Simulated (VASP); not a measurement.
# SnO in VASP: further runs, part 2 of 2

VASP 6.6.1.

### Step 3. Single point, PBE+D3(BJ) (strain along y +0.050, then relaxed in part)

The input, INCAR:

```
ALGO = Normal ; DIPOL = 0.5 0.5 0.500
EDIFF = 1E-6 ; ENCUT = 520
GGA = PE ; IDIPOL = 3
ISIF = 2 ; ISMEAR = 0
IVDW = 12 ; LASPH = T
LCHARG = T ; LDIPOL = T
LELF = T ; LREAL = F
LVACPOTAV = T ; LVHAR = T
LWAVE = F ; NBANDS = 28
NELM = 80 ; PREC = Accurate
SIGMA = 0.02
```

The input, KPOINTS:

```
k-points
0
Gamma
  6 6 1
```

The input, POSCAR:

```
SnO
1.0
    3.8205592230     -0.0000144811      0.0000000000
    0.0000152052      4.0115871842      0.0000000000
    0.0000000000      0.0000000000     30.6349243709
Sn O
2 2
Direct
    0.7499972411      0.2500027589      0.4624774944
    0.2499972411      0.7500027589      0.5375225056
    0.2499972411      0.2500027589      0.5015532749
    0.7499972411      0.7500027589      0.4984467251
```

Potentials or basis: VASP PAW PBE potentials, release 64 (Sn_d, O).

Command:

```bash
$ cat potpaw_PBE.64/Sn_d/POTCAR potpaw_PBE.64/O/POTCAR > POTCAR
$ mpirun -np 1 vasp_std > vasp.out
```

OUTCAR:

```text
EDIFF = 1E-6
   ENCUT = 520
   GGA = PE
   ISIF = 2
   ISMEAR = 0
   IVDW = 12
   LASPH = T
   LREAL = F
   NELM = 80
   PREC = Accurate
 IVDW          = 12

 ion  position               nearest neighbor table
   1  0.750  0.250  0.462-   3 2.25   3 2.25   4 2.29   4 2.29   2 3.60   2 3.60   2 3.60   2 3.60

   2  0.250  0.750  0.538-   4 2.25   4 2.25   3 2.29   3 2.29   1 3.60   1 3.60   1 3.60   1 3.60

   3  0.250  0.250  0.502-   1 2.25   1 2.25   2 2.29   2 2.29
   4  0.750  0.750  0.498-   2 2.25   2 2.25   1 2.29   1 2.29

  LATTYP: Found a simple orthorhombic cell.
 ALAT       =     3.8205592230
 B/A-ratio  =     1.0500000000
 C/A-ratio  =     8.0184398625

  Lattice vectors:

 A1 = (   3.8205592230,  -0.0000144811,   0.0000000000)
 A2 = (   0.0000152052,   4.0115871842,   0.0000000000)
 A3 = (   0.0000000000,   0.0000000000,  30.6349243709)

Analysis of symmetry for initial positions (statically):
=====================================================================
 Subroutine PRICEL returns:
 Original cell was already a primitive cell.

 Routine SETGRP: Setting up the symmetry group for a
 simple orthorhombic supercell.

 Subroutine GETGRP returns: Found  8 space group operations
 (whereof  1 operations were pure point group operations)
 out of a pool of  8 trial point group operations.

The static configuration has the point symmetry C_1 .
 The point group associated with its full space group is D_2h.

Analysis of symmetry for dynamics (positions and initial velocities):
=====================================================================
 Subroutine PRICEL returns:
 Original cell was already a primitive cell.

 Routine SETGRP: Setting up the symmetry group for a
 simple orthorhombic supercell.

 Subroutine GETGRP returns: Found  8 space group operations
[... 120 lines left out ...]
  volume/ion in A,a.u.               =     117.38       792.13
  Fermi-wavevector in a.u.,A,eV,Ry     =   0.720347  1.361258  7.060052  0.518899
  Thomas-Fermi vector in A             =   1.809775
   LORBIT       =      0    0 simple, 1 ext, 2 COOP (PROOUT), +10 PAW based schemes
   GGA     = PE    functional components
   LHFCALC =     F    Hartree Fock is set to
   AEXX    =    0.0000 exact exchange contribution
   IVDW    =    12    specifies the selected vdW correction
   LEPSILON=     F    determine dielectric tensor
   LRPA    =     F    only Hartree local field effects (RPA)
 non-spin polarized calculation
 Gauss-broadening in eV      SIGMA  =   0.02
  energy-cutoff  :      520.00
  volume of cell :      469.53
 maximum number of plane-waves:     12694
   NGX = 15   NGY = 15   NGZ =113

 dipolmoment           0.000000      0.000000      0.000000 electrons x Angstroem

 number of electron      39.9999999 magnetization

 dipolmoment           0.000000      0.000000     -0.000000 electrons x Angstroem

 Free energy of the ion-electron system (eV)
  ---------------------------------------------------
  ext. energy  EPLUGINS =         0.00000000
  ---------------------------------------------------
  free energy    TOTEN  =       -22.56689284 eV

  energy without entropy =      -22.56689284  energy(sigma->0) =      -22.56689284

 E-fermi :  -3.4421     XC(G=0):  -2.0351

 val. band max:       -3.5421936049   @ k =   0.1667   0.0000   0.0000
 cond. band min:      -0.8072990930   @ k =   0.0000   0.0000   0.0000
 fundamental gap:      2.7348945119
 Fermi energy:        -3.4420670617

 k-point     1 :       0.0000    0.0000    0.0000
  band No.  band energies     occupation
      1     -24.1970      2.00000
      2     -23.8643      2.00000
      3     -23.8501      2.00000
      4     -23.8475      2.00000
      5     -23.8310      2.00000
      6     -23.8128      2.00000
[... 485 lines left out ...]
     27       3.5291      0.00000
     28       3.5291      0.00000

------------------------ aborting loop because EDIFF is reached ----------------------------------------

 Edisp (eV)   -0.52345

 E8    (eV) :    -0.2369

  FORCE on cell =-STRESS in cart. coord.  units (eV):
  Direction    XX          YY          ZZ          XY          YZ          ZX
  --------------------------------------------------------------------------------------
  -------------------------------------------------------------------------------------
  Total      -1.47829    -1.47936     0.11347    -0.00000     0.00000     0.00000
  in kB      -5.04441    -5.04808     0.38720    -0.00000     0.00000     0.00000
  external pressure =       -3.24 kB  Pullay stress =        0.00 kB

 VOLUME and BASIS-vectors are now :
 -----------------------------------------------------------------------------
  energy-cutoff  :      520.00
  volume of cell :      469.53
      direct lattice vectors                 reciprocal lattice vectors
     3.820559223 -0.000014481  0.000000000     0.261741787 -0.000000992  0.000000000
     0.000015205  4.011587184  0.000000000     0.000000945  0.249277893  0.000000000
     0.000000000  0.000000000 30.634924371     0.000000000  0.000000000  0.032642483

 POSITION                                       TOTAL-FORCE (eV/Angst)
 -----------------------------------------------------------------------------------
      2.86541      1.00290     14.16796        -0.000000      0.000000     -0.078006
      0.95514      3.00870     16.46696         0.000000      0.000000      0.078006
      0.95513      1.00290     15.36505         0.000000      0.000000      0.007472
      2.86542      3.00869     15.26988         0.000000      0.000000     -0.007472
 -----------------------------------------------------------------------------------
    total drift:                               -0.000000     -0.000000     -0.000000

  FREE ENERGIE OF THE ION-ELECTRON SYSTEM (eV)
  ---------------------------------------------------
  free  energy   TOTEN  =       -23.0903432941 eV

  energy  without entropy=      -23.0903432941  energy(sigma->0) =      -23.09034329

 vacuum level on the upper side and lower side of the slab         1.693         1.693
```

Wall time 3.9 min (1 thread of Intel Xeon Platinum 8488C (Sapphire Rapids), shared host); peak memory 0.55 GiB.

What came out:

| Item | Value |
| --- | --- |
| Free energy | -23.0903 eV |
| Largest force | 0.078 eV/Å |
| Band gap on the k mesh | 2.73 eV (least direct gap 2.77 eV) |
| Dispersion energy per atom | -0.131 eV |

Forces on the atoms (eV/Å):
```
Sn   0.000  0.000 -0.078
Sn   0.000  0.000  0.078
O    0.000  0.000  0.007
O    0.000  0.000 -0.007
```

Caveat: the cell differs from its parent crystal (strain along y +0.050, then relaxed in part); spin-orbit coupling is left out, which moves the levels of the heavy elements.
